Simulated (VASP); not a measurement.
# CoPtO2 (R-3m) in VASP: notebook, part 2 of 2

VASP 6.6.1.

**3. Relaxation of shape and atoms at fixed volume, PBE (volume scaled by 1.040)**

Input file INCAR:

```
  ALGO = Normal
  EDIFF = 1E-6
  EDIFFG = -0.01
  ENCUT = 600
  GGA = PE
  IBRION = 2
  ISIF = 4
  ISMEAR = 0
  LASPH = True
  LCHARG = False
  LREAL = False
  LWAVE = False
  NELM = 60
  NSW = 60
  PREC = Accurate
  SIGMA = 0.05
```

Input file KPOINTS:

```
k-points
0
Gamma
  14 14 14
```

Input file POSCAR:

```
CoPtO2
1.0
    1.4480277184      0.8360191930      6.0296148704
   -1.4480277184      0.8360191930      6.0296148704
    0.0000000000     -1.6720383860      6.0296148704
Co Pt O
1 1 2
Direct
    0.5000000000      0.5000000000      0.5000000000
    0.0000000000      0.0000000000      0.0000000000
    0.8874853175      0.8874853175      0.8874853175
    0.1125146825      0.1125146825      0.1125146825
```

Potentials or basis: VASP PAW PBE potentials, release 64 (Co, Pt, O).

Started as:

```bash
$ cat potpaw_PBE.64/Co/POTCAR potpaw_PBE.64/Pt/POTCAR potpaw_PBE.64/O/POTCAR > POTCAR
$ mpirun -np 1 vasp_std > vasp.out
```

It took 16 min on 1 thread of Intel Xeon 6975P-C (Granite Rapids), shared host; peak memory 0.63 GiB.

The run converged. Its results:

* Free energy: -26.4166 eV
* Energy gained by relaxing: 0.1 meV/atom
* Ionic steps: 4
* Pressure after relaxing: -8.2 GPa

The path:
```csv
step,energy change (eV),largest force (eV/Å),pressure (GPa),volume (Å³)
1,0.0000,0.0064,-8.42,43.80
2,-0.0004,0.0390,-8.21,43.80
3,-0.0004,0.0331,-8.24,43.80
4,-0.0004,0.0010,-8.21,43.80
```

Final structure:
```xyz
4
Lattice="1.4499 0.8371 6.0143 -1.4499 0.8371 6.0143 0.0000 -1.6742 6.0143" Properties=species:S:1:pos:R:3 pbc="T T T"
Co    0.0000    0.0000    9.0215
Pt    0.0000    1.6742   12.0287
O     0.0000    0.0000   16.0111
O     0.0000    0.0000    2.0319
```

Levels at points of the mesh, in eV from the Fermi level:
| k point | band 14 | band 15 | band 16 | band 17 | band 18 | band 19 |
| --- | --- | --- | --- | --- | --- | --- |
| (0.00, 0.00, 0.00) | -1.59 | -1.59 | -1.41 | 1.67 | 1.67 | 2.43 |
| (0.50, 0.00, 0.00) | -1.02 | -0.19 | 0.82 | 1.05 | 1.17 | 2.45 |
| (0.50, 0.50, 0.00) | -1.06 | -0.19 | -0.02 | 1.56 | 1.88 | 2.47 |
| (0.50, 0.50, 0.50) | -0.85 | -0.81 | -0.81 | 1.29 | 1.29 | 3.70 |

Caveat: the cell differs from its parent crystal (volume scaled by 1.040); spin-orbit coupling is left out, which moves the levels of the heavy elements; an odd number of electrons without spin polarisation forces a metal; a magnetic or distorted state may lie lower; the run has no spin polarisation; semilocal functionals often make such compounds metallic where correlation or magnetic order opens a gap, which also shifts bond lengths.

**4. Relaxation of shape and atoms at fixed volume, PBE (volume scaled by 0.960)**

Input file INCAR:

```
SYSTEM = CoPtO2
ALGO = Normal ; EDIFF = 1E-7
EDIFFG = -0.01 ; ENCUT = 600
GGA = PE ; IBRION = 2
ISIF = 4 ; ISMEAR = 0
LASPH = .TRUE. ; LCHARG = .FALSE.
LREAL = .FALSE. ; LWAVE = .FALSE.
NELM = 100 ; NSW = 60
PREC = Accurate ; SIGMA = 0.05
```

Input file KPOINTS:

```
k-points
0
G
  14 14 14
  0 0 0
```

Input file POSCAR:

```
CoPtO2
1.0
    1.4054842529      0.8114567117      5.9078471341
   -1.4054842529      0.8114567117      5.9078471341
    0.0000000000     -1.6229134235      5.9078471341
Co Pt O
1 1 2
Direct
    0.5000000000      0.5000000000      0.5000000000
    0.0000000000      0.0000000000      0.0000000000
    0.8878374481      0.8878374481      0.8878374481
    0.1121625519      0.1121625519      0.1121625519
```

Started as:

```bash
$ cat potpaw_PBE.64/Co/POTCAR potpaw_PBE.64/Pt/POTCAR potpaw_PBE.64/O/POTCAR > POTCAR
$ mpirun -np 1 vasp_std > vasp.out
```

It took 46 min on 1 thread of Intel Xeon Platinum 8488C (Sapphire Rapids), shared host; peak memory 0.62 GiB.

The run converged. Its results:

| Item | Value |
| --- | --- |
| Free energy | -26.4053 eV |
| Energy gained by relaxing | 0.4 meV/atom |
| Ionic steps | 5 |
| Pressure after relaxing | 10.0 GPa |

The path:
| step | energy change (eV) | largest force (eV/Å) | pressure (GPa) | volume (Å³) |
| --- | --- | --- | --- | --- |
| 1 | 0.0000 | 0.0496 | 10.47 | 40.43 |
| 2 | -0.0013 | 0.0837 | 10.00 | 40.43 |
| 3 | -0.0013 | 0.0790 | 10.07 | 40.43 |
| 4 | -0.0015 | 0.0393 | 9.98 | 40.43 |
| 5 | -0.0015 | 0.0005 | 10.02 | 40.43 |

Final structure:
```
CELL_PARAMETERS angstrom
1.40242 0.80969 5.93369
-1.40242 0.80969 5.93369
0.00000 -1.61938 5.93369
ATOMIC_POSITIONS crystal
Co 0.50000 0.50000 0.50000
Pt 0.00000 0.00000 0.00000
O 0.88811 0.88811 0.88811
O 0.11189 0.11189 0.11189
```

Levels at points of the mesh, in eV from the Fermi level:
| k point | band 12 | band 13 | band 14 | band 15 | band 16 | band 17 | band 18 | band 19 |
| --- | --- | --- | --- | --- | --- | --- | --- | --- |
| (0.00, 0.00, 0.00) | -2.15 | -2.15 | -1.82 | -1.82 | -1.76 | 1.71 | 1.71 | 2.66 |
| (0.50, 0.00, 0.00) | -1.65 | -1.41 | -1.16 | -0.14 | 0.92 | 1.16 | 1.16 | 2.28 |
| (0.50, 0.50, 0.00) | -2.10 | -1.41 | -1.19 | -0.14 | 0.02 | 1.60 | 2.11 | 2.27 |
| (0.50, 0.50, 0.50) | -2.06 | -2.06 | -1.09 | -0.94 | -0.94 | 1.27 | 1.27 | 3.85 |

Caveat: the cell differs from its parent crystal (volume scaled by 0.960); spin-orbit coupling is left out, which moves the levels of the heavy elements; an odd number of electrons without spin polarisation forces a metal; a magnetic or distorted state may lie lower; the run has no spin polarisation; semilocal functionals often make such compounds metallic where correlation or magnetic order opens a gap, which also shifts bond lengths. Spin polarisation is off, so any magnetic state and its effect on volume and gap are missing.

**5. Relaxation of shape and atoms at fixed volume, PBE (volume scaled by 0.980)**

Input file INCAR:

```
PREC = Accurate ; ENCUT = 600
EDIFF = 1E-6 ; ISMEAR = 0
SIGMA = 0.05 ; LREAL = False
LASPH = True ; NELM = 100
ALGO = Normal ; ISIF = 4
LWAVE = False ; LCHARG = False
GGA = PE ; IBRION = 2
NSW = 60 ; EDIFFG = -0.01
```

Input file KPOINTS:

```
regular mesh
0
Gamma
  14 14 14
```

Input file POSCAR:

```
CoPtO2
1.0
    1.4174333988      0.8183555543      5.9296728976
   -1.4174333988      0.8183555543      5.9296728976
    0.0000000000     -1.6367111087      5.9296728976
Co Pt O
1 1 2
Direct
    0.5000000000      0.5000000000      0.5000000000
    0.0000000000      0.0000000000      0.0000000000
    0.8876551476      0.8876551476      0.8876551476
    0.1123448524      0.1123448524      0.1123448524
```

Started as:

```bash
$ cat potpaw_PBE.64/Co/POTCAR potpaw_PBE.64/Pt/POTCAR potpaw_PBE.64/O/POTCAR > POTCAR
$ mpirun -np 1 vasp_std > vasp.out
```

Run time: 40 min. Hardware: 1 thread of Intel Xeon Platinum 8488C (Sapphire Rapids), shared host; peak memory 0.63 GiB.

The run converged. Its results:

```
Free energy               : -26.4454 eV
Energy gained by relaxing : 0.3 meV/atom
Ionic steps               : 5
Pressure after relaxing   : 4.6 GPa
```

Forces in eV/Å, atoms in the order of the input:
```
Co   0.000  0.000  0.000
Pt   0.000  0.000  0.000
O    0.000  0.000 -0.003
O    0.000  0.000  0.003
```

Step by step:
```tsv
step	energy change (eV)	largest force (eV/Å)	pressure (GPa)	volume (Å³)
1	0.0000	0.0465	5.06	41.27
2	-0.0012	0.0722	4.63	41.27
3	-0.0012	0.0695	4.69	41.27
4	-0.0014	0.0298	4.58	41.27
5	-0.0014	0.0027	4.62	41.27
```

Final structure:
```
CELL_PARAMETERS angstrom
1.41447 0.81664 5.95457
-1.41447 0.81664 5.95457
0.00000 -1.63329 5.95457
ATOMIC_POSITIONS crystal
Co 0.50000 0.50000 0.50000
Pt 0.00000 0.00000 0.00000
O 0.88791 0.88791 0.88791
O 0.11209 0.11209 0.11209
```

Levels at points of the mesh, in eV from the Fermi level:
| k point | band 12 | band 13 | band 14 | band 15 | band 16 | band 17 | band 18 | band 19 |
| --- | --- | --- | --- | --- | --- | --- | --- | --- |
| (0.00, 0.00, 0.00) | -2.07 | -2.07 | -1.76 | -1.76 | -1.67 | 1.70 | 1.70 | 2.59 |
| (0.50, 0.00, 0.00) | -1.60 | -1.37 | -1.13 | -0.16 | 0.89 | 1.12 | 1.17 | 2.32 |
| (0.50, 0.50, 0.00) | -1.99 | -1.36 | -1.16 | -0.16 | 0.01 | 1.59 | 2.05 | 2.32 |
| (0.50, 0.50, 0.50) | -1.98 | -1.98 | -1.03 | -0.91 | -0.91 | 1.28 | 1.28 | 3.81 |

Caveat: the cell differs from its parent crystal (volume scaled by 0.980); spin-orbit coupling is left out, which moves the levels of the heavy elements; an odd number of electrons without spin polarisation forces a metal; a magnetic or distorted state may lie lower; the run has no spin polarisation; semilocal functionals often make such compounds metallic where correlation or magnetic order opens a gap, which also shifts bond lengths. Spin polarisation is off, so any magnetic state and its effect on volume and gap are missing.

**6. Summary**

| cell | gap on the mesh (eV) | pressure (GPa) |
| --- | --- | --- |
| relaxed from a = 6.234 Å, angles 26.6°, 4 atoms | none | -4.4 |
| relaxed from a = 6.257 Å, angles 26.8°, 4 atoms | none | -8.2 |
| relaxed from a = 6.127 Å, angles 26.5°, 4 atoms | none | 10.0 |
| relaxed from a = 6.151 Å, angles 26.6°, 4 atoms | none | 4.6 |

Alike in all rows: task relaxation of shape and atoms at fixed volume; level PBE; potentials or basis VASP PAW PBE potentials, release 64 (Co, Pt, O); no spin polarisation; k mesh 14 × 14 × 14; cutoff (eV) 600; smearing gaussian 0.05 eV.

Caveats: spin-orbit coupling is left out, which moves the levels of the heavy elements; an odd number of electrons without spin polarisation forces a metal; a magnetic or distorted state may lie lower; the run has no spin polarisation; semilocal functionals often make such compounds metallic where correlation or magnetic order opens a gap, which also shifts bond lengths.

Absolute energies hang on the potentials; compare differences alone.
